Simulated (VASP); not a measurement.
A run of VASP 6.6.1:

POSCAR

```
H
1.0
    7.1137870000      0.0000000000      0.0000000000
    0.0000000000      7.1137870000      0.0000000000
    0.0000000000      0.0000000000      7.1137870000
H
24
Direct
    0.3592718482     -0.0217354942      0.9040287228
    0.3243573731      0.0686325355      0.8651806694
    0.4743006823      0.7802988729      0.2167336565
    0.3713582987      0.7971635547      0.2126129118
    0.9366693590      0.4531586804      0.1009049166
    0.8336209267      0.4680170517      0.1057265879
    0.7395665766      0.0805361951      0.2013956311
    0.7354238918      0.0767040787      0.0974950984
    0.3371098329      0.7011364836      0.5559882742
    0.3064809885      0.7117114226      0.6553615076
    0.7691533989      0.3490718469      0.4541973121
    0.7207180176      0.4170887951      0.5165610395
    0.1100155302      0.0210959593      0.4720081486
    0.1799788753      0.0673668204      0.4099662914
    0.3519035770      0.3190298136      0.5910160488
    0.4442101797      0.2696442184      0.5910838951
    0.6964728140      0.7206495146      0.7318588622
    0.6552275655      0.7285069323      0.6357439090
    0.0419118371      0.5945228762      0.4419263274
    0.0408119354      0.5694572331      0.3400491343
    0.7180560727      0.0441160366      0.7242476085
    0.7543109468      0.1421064745      0.7257305681
    0.9924056508      0.5467491093      0.8196820081
    0.9978915212      0.5580996887      0.7161781708
```

The input INCAR.step1:

```
PREC = Accurate
ENCUT = 520
ISMEAR = -1
SIGMA = 0.05
LREAL = Auto
LASPH = True
NELM = 60
NBANDS = 30
GGA = PE
ALGO = Normal
EDIFF = 1E-4
LWAVE = True
LCHARG = False
```

INCAR.step2

```
PREC = Accurate
ENCUT = 520
EDIFF = 1E-6
ISMEAR = -1
SIGMA = 0.05
LREAL = Auto
LASPH = True
NELM = 60
ALGO = Normal
ISIF = 2
LWAVE = False
LCHARG = True
METAGGA = R2SCAN
LMIXTAU = True
LELF = True
LVHAR = True
NBANDS = 30
ISTART = 1
```

KPOINTS

```
regular mesh
0
Gamma
  1 1 1
```

Potentials or basis: VASP PAW PBE potentials, release 64 (H).

Run with:

```console
$ cat potpaw_PBE.64/H/POTCAR > POTCAR
$ cp INCAR.step1 INCAR
$ mpirun -np 1 vasp_gam > vasp.out
$ cp INCAR.step2 INCAR
$ mpirun -np 1 vasp_gam > vasp.out
```

Hardware: 1 thread of Intel(R) Xeon(R) Platinum 8259CL CPU @ 2.50GHz (Skylake/Cascade Lake), on a shared host.

Task: Estimate the wall time of this run.

Result: Wall time 2.9 min on 1 thread of Intel(R) Xeon(R) Platinum 8259CL CPU @ 2.50GHz (Skylake/Cascade Lake), on a shared host, peak memory 0.38 GiB. Counts: k points 1.
